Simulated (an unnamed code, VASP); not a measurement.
Sr3Te: VASP beside the unnamed code

File INCAR:

```
PREC = Accurate
ENCUT = 520
EDIFF = 1E-7
ISMEAR = 0
SIGMA = 0.1
LREAL = F
LASPH = T
NELM = 80
ALGO = Fast
ISIF = 2
LWAVE = F
LCHARG = F
GGA = PE
NBANDS = 26
```

KPOINTS

```
Automatic mesh
0
Gamma
  4 4 4
```

Contents of POSCAR:

```
Sr3Te
1.0
    5.0356704488      0.0000000000      0.0000000000
    0.0000000000      5.0356704488      0.0000000000
    0.0000000000      0.0000000000      5.0356704488
Sr Te
3 1
Direct
    0.0000000000      0.5000000000      0.5000000000
    0.5000000000      0.0000000000      0.5000000000
    0.5000000000      0.5000000000      0.0000000000
    0.0000000000      0.0000000000      0.0000000000
```

Input for the unnamed code:

```yaml
crystal:
  lattice:
    - [5.0356704488, 0.0, 0.0]
    - [0.0, 5.0356704488, 0.0]
    - [0.0, 0.0, 5.0356704488]
  atoms:
    - { symbol: Sr, position: [0.0, 0.5, 0.5] }
    - { symbol: Sr, position: [0.5, 0.0, 0.5] }
    - { symbol: Sr, position: [0.5, 0.5, 0.0] }
    - { symbol: Te, position: [0.0, 0.0, 0.0] }
basis:
  ecutwfc: 420
kpoints:
  mp_grid: { grid: [4, 4, 4] }
hamiltonian:
  xc: pbe
scf:
  occupations: { method: gaussian, width: 0.1 }
  lower_state_search: "off"
output:
  forces: true
  stress: true
  eigenvalues: true
```

Alike in both runs: task single point; functional PBE; k mesh 4 × 4 × 4; occupations gaussian, width 0.1 eV; no spin polarisation.

```csv
,VASP,unnamed code
version,VASP 6.6.1,unnamed code
potentials or method,"VASP PAW PBE potentials, release 64 (Sr_sv, Te)","scalar-relativistic, plane waves, PAW"
plane-wave cutoff (eV),520,420
valence electrons in the cell,36,46
```

VASP gave:

* gap on the k mesh at the Fermi level (eV): none
* pressure (GPa): 6.2

**Question.** What did the unnamed code give for the same quantities?

**Answer.** gap on the k mesh at the Fermi level (eV): none; pressure (GPa): 6.1.

A gap of «none» marks a metal or a gap that the smearing closes. The functional is the same, so the differences come from potentials, cutoffs and numerics. VASP's potentials hold 36 valence electrons a cell and the unnamed code's 46, so a difference there can come from the potentials and not from the codes.

Spin-orbit coupling is off throughout.

Run times:

|  | VASP | unnamed code |
| --- | --- | --- |
| wall time | not given | 3.4 s |
| run on | 1 core | 1 thread |
| processor | Intel Xeon 6975P-C | Arm Neoverse V2 |
| launch command | `mpirun -np 1 vasp_std > vasp.out` | `dft run input.yaml --threads 1 --pin off --max-ram 2560MiB --backend cpu --events-out ev --progress --plain --runs-dir out` |

Each run was timed once on a shared host, so it is rough. A run may also have computed things that aren't shown. The unnamed code was a development build.
